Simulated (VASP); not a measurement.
Set up this calculation in VASP 6.6.1, as the native input.

```yaml
Task: relaxation of cell and atoms
Functional: PBE
Potentials_or_basis: VASP PAW PBE potentials, release 64 (W_sv, F)
Cutoff: 600 eV
k_mesh: 6 × 6 × 6
Occupations: gaussian, width 0.1 eV
Spin: no spin polarisation
Dipole_correction: no
Further_INCAR_settings: ALGO = Normal; EDIFF = 1e-06; IBRION = 2; EDIFFG = -0.04; NSW = 90; ISIF = 3
```

The structure of WF lies in POSCAR:

```
WF
1.0
    1.6075997700      0.9281481600      2.6450061300
   -1.6075997700      0.9281481600      2.6450061300
    0.0000000000     -1.8562963200      2.6450061300
W F
1 1
Direct
    0.2487566200      0.2487566200      0.2487566200
    0.0000000000      0.0000000000      0.0000000000
```

The input as run:

INCAR

```
PREC = Accurate ; ENCUT = 600
EDIFF = 1E-6 ; ISMEAR = 0
SIGMA = 0.1 ; LREAL = False
LASPH = True ; NELM = 60
ALGO = Normal ; ISIF = 3
LWAVE = False ; LCHARG = False
GGA = PE ; IBRION = 2
NSW = 90 ; EDIFFG = -0.04
```

KPOINTS

```
Automatic mesh
0
Gamma
  6 6 6
```

Potentials or basis: VASP PAW PBE potentials, release 64 (W_sv, F).

Command:

```sh
$ cat potpaw_PBE.64/W_sv/POTCAR potpaw_PBE.64/F/POTCAR > POTCAR
$ mpirun -np 1 vasp_std > vasp.out
```

Results of the run:

The relaxed volume is 12.90 Å³/atom and the relaxed cell is a = 4.306 Å, b = 4.306 Å, c = 4.306 Å, α = 36.91°, β = 36.91°, γ = 36.91°. The space group after relaxing (to 0.1 Å) is R3m (No. 160) and the pressure after relaxing is 0.2 GPa. The largest force after relaxing is 0.016 eV/Å and the band gap on the k mesh is zero (an odd number of electrons rules out a gap without spin polarisation).

Caveat: the k points lie up to 0.45 Å⁻¹ apart in the final cell, too coarse for converged energies and pressures of a metal; a cell axis changed by over 15 % at a fixed basis, so the end point is rough; spin-orbit coupling is left out, which moves the levels of the heavy elements; an odd number of electrons without spin polarisation forces a metal; a magnetic or distorted state may lie lower.

Wall time 4.5 min on 1 thread of Intel(R) Xeon(R) Processor (Emerald Rapids), with other jobs on the host, peak memory 0.18 GiB.
